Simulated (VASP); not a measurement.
# Si25O48 (a cell with a defect) in VASP: relaxation of the atoms with PBEsol

Aim: the relaxation of the atoms of Si25O48 (a cell with a defect) with PBEsol.

Program: VASP 6.6.1. These are calculated values, not measurements. Logs are shortened: lines on timing, memory, paths and dates and some standing lists are left out, and cuts for length are marked.

### Step 1. The cell of the first run

The cell holds a defect, 73 atoms: a = 9.902 Å, b = 9.902 Å, c = 10.886 Å, α = 90.00°, β = 90.00°, γ = 120.00°.

### Step 2. Relaxation of the atoms, PBEsol

File INCAR:

```
SYSTEM = Si25O48
PREC     = Accurate       ! precision mode
ENCUT    = 520            ! plane-wave cutoff, eV
EDIFF    = 1E-7           ! SCF threshold, eV
ISMEAR   = -1             ! smearing method
SIGMA    = 0.05           ! smearing width, eV
LREAL    = Auto         
LASPH    = .TRUE.         ! aspherical terms in the spheres
NELM     = 120            ! most SCF steps
ALGO     = Normal         ! electronic algorithm
ISIF     = 2              ! what is computed and relaxed
LWAVE    = .FALSE.        ! write WAVECAR
LCHARG   = .FALSE.        ! write CHGCAR
GGA      = PS             ! functional
IBRION   = 2              ! ionic algorithm
NSW      = 100            ! ionic steps
EDIFFG   = -0.03          ! ionic threshold
NELECT   = 384.0        
ISYM     = -1           
GGA_COMPAT= .FALSE.      
NELMIN   = 4            
KPAR     = 1
```

File KPOINTS:

```
explicit points
1
Reciprocal
  0.25000000   0.25000000   0.25000000 1
```

File POSCAR:

```
Si25O48
1.0
    9.9016390000      0.0000000000      0.0000000000
   -4.9508190000      8.5750710000      0.0000000000
    0.0000000000      0.0000000000     10.8858800000
Si O
25 48
Direct
    0.2313430000      0.9938070000      0.1653440000
    0.2352950000      0.0015240000      0.6673410000
    0.2326400000      0.4998710000      0.1675480000
    0.2385930000      0.5006830000      0.6659710000
    0.7369270000      0.9985020000      0.1659040000
    0.7355570000      0.0028080000      0.6641440000
    0.7357900000      0.4977570000      0.1651670000
    0.7352550000      0.5026840000      0.6657450000
    0.9955850000      0.2358050000      0.3356960000
    0.9970240000      0.2342240000      0.8323390000
    0.9994090000      0.7331410000      0.3324290000
    0.9996480000      0.7361620000      0.8326110000
    0.5037640000      0.2392800000      0.3345560000
    0.4986670000      0.2380870000      0.8300630000
    0.5005200000      0.7369740000      0.3344690000
    0.4998660000      0.7319840000      0.8319310000
    0.2654340000      0.2680010000      0.9979690000
    0.2672960000      0.2644380000      0.5017750000
    0.2648350000      0.7658230000      0.0020510000
    0.2638900000      0.7653170000      0.5038040000
    0.7666930000      0.2651630000      0.0010310000
    0.7642630000      0.2636120000      0.4997820000
    0.7659400000      0.7667940000      0.0027170000
    0.7619310000      0.7688010000      0.4983470000
    0.4981600000      0.6702150000      0.5852130000
    0.2064820000      0.1320300000      0.1061270000
    0.2065790000      0.1310750000      0.6050040000
    0.2054190000      0.6318670000      0.1046600000
    0.2032470000      0.6309000000      0.6052300000
    0.7040150000      0.1328860000      0.1091320000
    0.7063900000      0.1322110000      0.6105010000
    0.7046280000      0.6298370000      0.1051200000
    0.7065050000      0.6339710000      0.6078790000
    0.3679040000      0.0748390000      0.2756320000
    0.3661110000      0.0727260000      0.7747780000
    0.3673800000      0.5710460000      0.2690670000
    0.3658660000      0.5688300000      0.7723450000
    0.8667890000      0.0711180000      0.2742180000
    0.8703020000      0.0747510000      0.7754770000
    0.8664310000      0.5753660000      0.2734630000
    0.8682080000      0.5751180000      0.7756110000
    0.4308170000      0.2941720000      0.4444370000
    0.4319840000      0.2966250000      0.9412990000
    0.4252110000      0.7891570000      0.4378950000
    0.4304930000      0.7930470000      0.9432280000
    0.9267700000      0.2938010000      0.4408970000
    0.9253300000      0.2945030000      0.9369370000
    0.9277590000      0.7939300000      0.4398790000
    0.9295980000      0.7937200000      0.9400020000
    0.1327820000      0.2048230000      0.3911790000
    0.1356080000      0.2060800000      0.8933750000
    0.1320220000      0.7074250000      0.3945480000
    0.1294860000      0.7046210000      0.8899950000
    0.6298770000      0.2056940000      0.3915820000
    0.6319140000      0.2081790000      0.8922430000
    0.6324360000      0.7071450000      0.3924050000
    0.6352700000      0.7048720000      0.8925660000
    0.0742140000      0.3657820000      0.2247230000
    0.0759570000      0.3721560000      0.7263990000
    0.0689330000      0.8630950000      0.2243360000
    0.0704960000      0.8640550000      0.7238680000
    0.5738520000      0.3652090000      0.2245890000
    0.5735030000      0.3645220000      0.7294160000
    0.5744180000      0.8677410000      0.2272320000
    0.5720250000      0.8664080000      0.7281640000
    0.2941100000      0.4248700000      0.0597030000
    0.2952480000      0.4292320000      0.5602830000
    0.2913600000      0.9235350000      0.0618990000
    0.2922560000      0.9282070000      0.5582400000
    0.7913560000      0.4230670000      0.0590000000
    0.7938040000      0.4287010000      0.5595240000
    0.7903430000      0.9278310000      0.0608640000
    0.7922860000      0.9283050000      0.5581070000
```

Potentials or basis: VASP PAW PBE potentials, release 64 (Si, O).

On the command line:

```
> cat potpaw_PBE.64/Si/POTCAR potpaw_PBE.64/O/POTCAR > POTCAR
> mpirun -np 4 vasp_std > vasp.out
```

OUTCAR:

```text
SYSTEM = Si25O48
   PREC = Accurate
   ENCUT = 520
   EDIFF = 1E-7
   ISMEAR = -1
   LREAL = Auto
   LASPH = .TRUE.
   NELM = 120
   ISIF = 2
   GGA = PS
   IBRION = 2
   NSW = 100
   EDIFFG = -0.03
   NELECT = 384.0
   ISYM = -1
   NELMIN = 4

 ion  position               nearest neighbor table
   1  0.231  0.994  0.165-  68 1.59  60 1.61  26 1.64  34 1.68  19 3.02  11 3.05  17 3.14
   2  0.235  0.002  0.667-  27 1.60  35 1.62  69 1.63  61 1.63  18 3.05  14 3.05  20 3.06  12 3.07

   3  0.233  0.500  0.168-  58 1.59  36 1.60  28 1.61  66 1.66  19 3.07  17 3.09   9 3.09  15 3.10

   4  0.239  0.501  0.666-  37 1.59  67 1.59  59 1.61  29 1.64  25 2.43  16 3.05  20 3.06  18 3.07
                            10 3.11
   5  0.737  0.999  0.166-  72 1.56  64 1.62  38 1.62  30 1.64  23 3.03   9 3.08  15 3.08  21 3.08
[... 11 lines left out ...]
  11  0.999  0.733  0.332-  40 1.59  52 1.61  60 1.62  48 1.63   1 3.05   7 3.08  20 3.10  24 3.12

  12  1.000  0.736  0.833-  53 1.59  41 1.60  49 1.60  61 1.62   8 3.07   2 3.07  23 3.09  19 3.10

  13  0.504  0.239  0.335-  54 1.57  62 1.61  42 1.62  34 1.64  22 3.05   7 3.06  18 3.07
  14  0.499  0.238  0.830-  63 1.55  35 1.62  43 1.62  55 1.64   2 3.05   8 3.07  17 3.07  21 3.14

  15  0.501  0.737  0.334-  44 1.57  56 1.61  64 1.62  36 1.67  25 2.81  24 3.03   5 3.08   3 3.10
                            20 3.10
  16  0.500  0.732  0.832-  65 1.61  37 1.63  57 1.63  45 1.65  25 2.75   4 3.05  23 3.10   6 3.12
                            19 3.12
  17  0.265  0.268  0.998-  66 1.58  51 1.59  43 1.65  26 1.66  14 3.07   3 3.09  10 3.09   1 3.14
[... 13 lines left out ...]
  24  0.762  0.769  0.498-  73 1.59  56 1.60  48 1.66  33 1.67  25 2.47  15 3.03   6 3.05   8 3.10
                            11 3.12
  25  0.498  0.670  0.585-  67 2.24  33 2.28  65 2.30  44 2.31  37 2.36  56 2.41   4 2.43  24 2.47
                            16 2.75  15 2.81  20 3.04   6 3.06
  26  0.206  0.132  0.106-   1 1.64  17 1.66
  27  0.207  0.131  0.605-   2 1.60  18 1.60
  28  0.205  0.632  0.105-  19 1.60   3 1.61
  29  0.203  0.631  0.605-  20 1.60   4 1.64
  30  0.704  0.133  0.109-  21 1.63   5 1.64
  31  0.706  0.132  0.611-   6 1.56  22 1.65
  32  0.705  0.630  0.105-  23 1.62   7 1.62
  33  0.707  0.634  0.608-   8 1.59  24 1.67  25 2.28
  34  0.368  0.075  0.276-  13 1.64   1 1.68
  35  0.366  0.073  0.775-  14 1.62   2 1.62
  36  0.367  0.571  0.269-   3 1.60  15 1.67
  37  0.366  0.569  0.772-   4 1.59  16 1.63  25 2.36
  38  0.867  0.071  0.274-   5 1.62   9 1.63
  39  0.870  0.075  0.775-  10 1.57   6 1.68
  40  0.866  0.575  0.273-  11 1.59   7 1.63
  41  0.868  0.575  0.776-  12 1.60   8 1.65
  42  0.431  0.294  0.444-  18 1.62  13 1.62
[... 17 lines left out ...]
  60  0.069  0.863  0.224-   1 1.61  11 1.62
  61  0.070  0.864  0.724-  12 1.62   2 1.63
  62  0.574  0.365  0.225-  13 1.61   7 1.61
  63  0.574  0.365  0.729-  14 1.55   8 1.65
[... 232 lines left out ...]
   LORBIT       =      0    0 simple, 1 ext, 2 COOP (PROOUT), +10 PAW based schemes
   GGA     = PS    functional components
   LHFCALC =     F    Hartree Fock is set to
   AEXX    =    0.0000 exact exchange contribution
   IVDW    =     0    specifies the selected vdW correction
   LEPSILON=     F    determine dielectric tensor
   LRPA    =     F    only Hartree local field effects (RPA)
 conjugate gradient relaxation of ions
 non-spin polarized calculation
  energy-cutoff  :      520.00
  volume of cell :      924.29
 maximum number of plane-waves:     24895
 NGX is ok and might be reduce to    80

--------------------------------------- Ionic step        1  -------------------------------------------

 number of electron     384.0000015 magnetization

 Free energy of the ion-electron system (eV)
  ---------------------------------------------------
  ext. energy  EPLUGINS =         0.00000000
  ---------------------------------------------------
  free energy    TOTEN  =      -601.01695664 eV

  energy without entropy =     -600.77365054  energy(sigma->0) =     -600.89530359

------------------------ aborting loop because EDIFF is reached ----------------------------------------

  FORCE on cell =-STRESS in cart. coord.  units (eV):
  Direction    XX          YY          ZZ          XY          YZ          ZX
  --------------------------------------------------------------------------------------
  -------------------------------------------------------------------------------------
  Total      -22.0093736    -14.0338122    -17.6534393     -5.5497506      0.1596177     -8.8517695
  in kB      -38.1513500    -24.3264025    -30.6007137     -9.6200137      0.2766835    -15.3437786
  external PRESSURE =     -31.0261554 kB  Pullay stress =       0.0000000 kB
[... 302 lines left out ...]
  FREE ENERGIE OF THE ION-ELECTRON SYSTEM (eV)
  ---------------------------------------------------
  free  energy   TOTEN  =      -603.6539566014 eV

  energy  without entropy=     -603.4171519487  energy(sigma->0) =     -603.53555428

[... ionic steps 4 to 91 ...]

--------------------------------------- Ionic step       92  -------------------------------------------

 number of electron     383.9999988 magnetization

------------------------ aborting loop because EDIFF is reached ----------------------------------------
[... 209 lines left out ...]
--------------------------------------- Ionic step       94  -------------------------------------------

 number of electron     383.9999990 magnetization

 Free energy of the ion-electron system (eV)
  ---------------------------------------------------
  ext. energy  EPLUGINS =         0.00000000
  ---------------------------------------------------
  free energy    TOTEN  =      -609.01676128 eV

  energy without entropy =     -609.01676128  energy(sigma->0) =     -609.01676128

 E-fermi :   2.7266     XC(G=0):  -9.3360

 val. band max:        1.4519770878   @ k =   0.2500   0.2500   0.2500
 cond. band min:       5.5773327400   @ k =   0.2500   0.2500   0.2500
 fundamental gap:      4.1253556522
 Fermi energy:         2.7265575824

 k-point     1 :       0.2500    0.2500    0.2500
  band No.  band energies     occupation
      1     -20.5461      2.00000
      2     -19.8554      2.00000
      3     -19.0360      2.00000
      4     -18.6993      2.00000
      5     -18.1248      2.00000
      6     -18.0991      2.00000
[... 196 lines left out ...]
    203       8.8569      0.00000
    204       9.0301      0.00000
 [bands above 204 left out]

------------------------ aborting loop because EDIFF is reached ----------------------------------------

  FORCE on cell =-STRESS in cart. coord.  units (eV):
  Direction    XX          YY          ZZ          XY          YZ          ZX
  --------------------------------------------------------------------------------------
  -------------------------------------------------------------------------------------
  Total      -36.9081402    -38.6364304    -40.9361204      1.5323914      0.8199919      1.1333181
  in kB      -63.9770761    -66.9729181    -70.9592323      2.6562683      1.4213852      1.9645092
  external PRESSURE =     -67.3030755 kB  Pullay stress =       0.0000000 kB
[... 88 lines left out ...]
  FREE ENERGIE OF THE ION-ELECTRON SYSTEM (eV)
  ---------------------------------------------------
  free  energy   TOTEN  =      -609.0167612850 eV

  energy  without entropy=     -609.0167612849  energy(sigma->0) =     -609.01676128

 reached required accuracy - stopping structural energy minimisation
```

Run time: 3.3 h. Hardware: 4 MPI ranks of Intel Xeon Platinum 8259CL at 2.50GHz (Skylake/Cascade Lake), shared host; peak memory 0.46 GiB.

Results:

```
Free energy                  : -609.0168 eV
Energy gained by relaxing    : 109.6 meV/atom
Ionic steps                  : 94
Largest force after relaxing : 0.029 eV/Å
```

Forces in eV/Å, atoms in the order of the input:
```
Si  -0.008  0.003  0.004
Si  -0.006 -0.007 -0.003
Si   0.007  0.000  0.004
Si  -0.006 -0.010 -0.005
Si  -0.017 -0.017  0.008
Si  -0.005  0.004 -0.009
Si  -0.010  0.005 -0.002
Si  -0.008 -0.016  0.000
Si  -0.004  0.012 -0.003
Si   0.012 -0.002  0.000
Si   0.010  0.003  0.001
Si   0.014  0.011 -0.003
Si   0.003  0.002  0.009
Si  -0.003 -0.003 -0.010
Si  -0.008 -0.008  0.000
Si   0.023  0.017 -0.008
Si  -0.009  0.001 -0.001
Si   0.007 -0.009  0.007
Si   0.014 -0.004 -0.013
Si  -0.010  0.011  0.004
Si  -0.002  0.001  0.002
Si   0.007 -0.010  0.013
Si  -0.018 -0.008 -0.008
Si   0.009 -0.004 -0.007
Si   0.001 -0.007 -0.004
O    0.008  0.007  0.003
O    0.011  0.003  0.003
O    0.007  0.008  0.000
O    0.002  0.003  0.000
O    0.004 -0.002  0.009
O    0.007  0.002 -0.002
O   -0.001 -0.005  0.007
O    0.008  0.012  0.000
O    0.011 -0.003  0.000
O   -0.016 -0.013 -0.009
O   -0.003  0.015  0.006
O   -0.004  0.013  0.020
O   -0.008 -0.003  0.001
O   -0.002  0.001 -0.007
O   -0.004 -0.002  0.003
O    0.004 -0.011  0.018
O    0.012 -0.008  0.006
O   -0.003  0.003  0.003
O   -0.005  0.000 -0.016
O   -0.003 -0.002  0.001
O    0.004  0.000 -0.004
O    0.004 -0.005 -0.001
O   -0.015  0.005 -0.001
O    0.009  0.004  0.007
O    0.016 -0.006 -0.011
O    0.001  0.008  0.002
O   -0.005 -0.001 -0.001
O    0.003  0.008  0.001
O    0.004  0.005 -0.009
O    0.002 -0.011 -0.002
O   -0.003  0.012  0.000
O   -0.010  0.005 -0.006
O   -0.005 -0.002 -0.006
O   -0.004  0.006  0.012
O    0.007 -0.003 -0.002
O    0.006  0.002 -0.003
O    0.002 -0.003  0.001
O    0.003 -0.012 -0.008
O    0.001 -0.001 -0.002
O    0.006  0.004  0.022
O    0.006  0.006 -0.008
O   -0.006 -0.007 -0.013
O    0.001  0.002 -0.006
O   -0.004  0.000  0.008
O   -0.014  0.003  0.003
O   -0.005 -0.001 -0.006
O   -0.009 -0.001  0.002
O   -0.009  0.000  0.009
```

The path:
| step | energy change (eV) | largest force (eV/Å) | pressure (GPa) |
| --- | --- | --- | --- |
| 1 | 0.0000 | 6.0125 | -3.10 |
| 4 | -2.6402 | 2.5375 | -4.06 |
| 7 | -4.2562 | 1.7528 | -5.67 |
| 10 | -5.0450 | 1.5628 | -6.78 |
| 13 | -5.6668 | 2.0422 | -7.55 |
| 16 | -6.4303 | 0.8062 | -8.02 |
| 19 | -6.7937 | 1.1001 | -8.25 |
| 22 | -7.1652 | 0.5465 | -8.07 |
| 25 | -7.3028 | 0.6724 | -7.92 |
| 28 | -7.4413 | 0.4057 | -7.73 |
| 31 | -7.5454 | 0.5233 | -7.63 |
| 34 | -7.6200 | 0.2579 | -7.48 |
| 37 | -7.6810 | 0.3841 | -7.16 |
| 40 | -7.7447 | 0.2563 | -6.81 |
| 43 | -7.7993 | 0.4122 | -6.46 |
| 46 | -7.8545 | 0.2322 | -6.37 |
| 49 | -7.8806 | 0.2850 | -6.55 |
| 52 | -7.9172 | 0.1906 | -6.83 |
| 55 | -7.9314 | 0.2843 | -6.94 |
| 58 | -7.9525 | 0.1414 | -6.93 |
| 61 | -7.9652 | 0.1597 | -6.93 |
| 64 | -7.9754 | 0.0913 | -6.94 |
| 67 | -7.9814 | 0.1600 | -6.98 |
| 70 | -7.9868 | 0.0790 | -6.96 |
| 73 | -7.9893 | 0.0822 | -6.93 |
| 76 | -7.9927 | 0.0721 | -6.84 |
| 79 | -7.9940 | 0.0738 | -6.77 |
| 82 | -7.9960 | 0.0525 | -6.70 |
| 85 | -7.9973 | 0.0538 | -6.66 |
| 88 | -7.9986 | 0.0303 | -6.67 |
| 91 | -7.9990 | 0.0405 | -6.69 |
| 94 | -7.9998 | 0.0291 | -6.73 |

Final structure:
```
Si O
1.0
     9.90164    0.00000    0.00000
    -4.95082    8.57507    0.00000
     0.00000    0.00000   10.88588
Si O
25 48
Direct
  0.23992 0.99839 0.17345
  0.22823 0.00295 0.66697
  0.24501 0.51341 0.15493
  0.21367 0.47952 0.66452
  0.73442 0.01842 0.18223
  0.76870 0.00669 0.65179
  0.73501 0.48953 0.15170
  0.71657 0.49025 0.67963
  0.01095 0.26754 0.33143
  0.99757 0.20770 0.84768
  0.00215 0.70998 0.31899
  0.98847 0.75648 0.83511
  0.50845 0.23231 0.32591
  0.49117 0.22375 0.84048
  0.48952 0.74313 0.34273
  0.51008 0.75341 0.82375
  0.26471 0.25436 0.01494
  0.28314 0.27344 0.48676
  0.26515 0.78374 0.98425
  0.23099 0.73752 0.51462
  0.75994 0.25867 0.99310
  0.77158 0.27493 0.49948
  0.75453 0.76822 0.01161
  0.78618 0.76596 0.50191
  0.49990 0.65052 0.58317
  0.20869 0.13719 0.13140
  0.22472 0.14660 0.59554
  0.23544 0.65150 0.08456
  0.15687 0.59510 0.61480
  0.69784 0.13907 0.11008
  0.73023 0.13298 0.59781
  0.70224 0.62794 0.10912
  0.66861 0.62535 0.61105
  0.36745 0.06227 0.28480
  0.36019 0.06743 0.77216
  0.37707 0.59241 0.26658
  0.39391 0.59834 0.72873
  0.87859 0.10137 0.27741
  0.85974 0.05105 0.78016
  0.87211 0.55215 0.25623
  0.85346 0.59651 0.77157
  0.44605 0.31349 0.42700
  0.42332 0.27535 0.95442
  0.40435 0.73955 0.48508
  0.41569 0.81808 0.89468
  0.94228 0.32882 0.44174
  0.92276 0.27841 0.93993
  0.91229 0.74419 0.43399
  0.91659 0.81341 0.94343
  0.14572 0.24242 0.39520
  0.12693 0.17927 0.91095
  0.14013 0.69096 0.38610
  0.12071 0.72254 0.88928
  0.63939 0.20718 0.39452
  0.63213 0.19491 0.88196
  0.60579 0.70397 0.43738
  0.62215 0.71480 0.90012
  0.08289 0.39599 0.22285
  0.08833 0.33162 0.73281
  0.07693 0.85510 0.22631
  0.05736 0.88613 0.72458
  0.57623 0.35141 0.21169
  0.55358 0.36694 0.73904
  0.58380 0.90214 0.27170
  0.59561 0.83516 0.68159
  0.29757 0.42555 0.05753
  0.33117 0.45654 0.55538
  0.30212 0.94103 0.05646
  0.26955 0.90223 0.56877
  0.79163 0.42879 0.03535
  0.77537 0.42224 0.57086
  0.76400 0.91590 0.08186
  0.84252 0.93836 0.55134
```

Levels at points of the mesh, in eV from the Fermi level:
```tsv
k point	band 190	band 191	band 192	band 193	band 194	band 195
(0.25, 0.25, 0.25)	-1.35	-1.33	-1.27	2.85	4.34	4.48
```

Caveat: the cell carries a net charge on a neutralising background, which shifts energy and pressure; the cell is charged against a uniform background, so pressure and absolute levels hang on convention; the PAW data sets were made with another functional, which shifts forces and pressure a little.
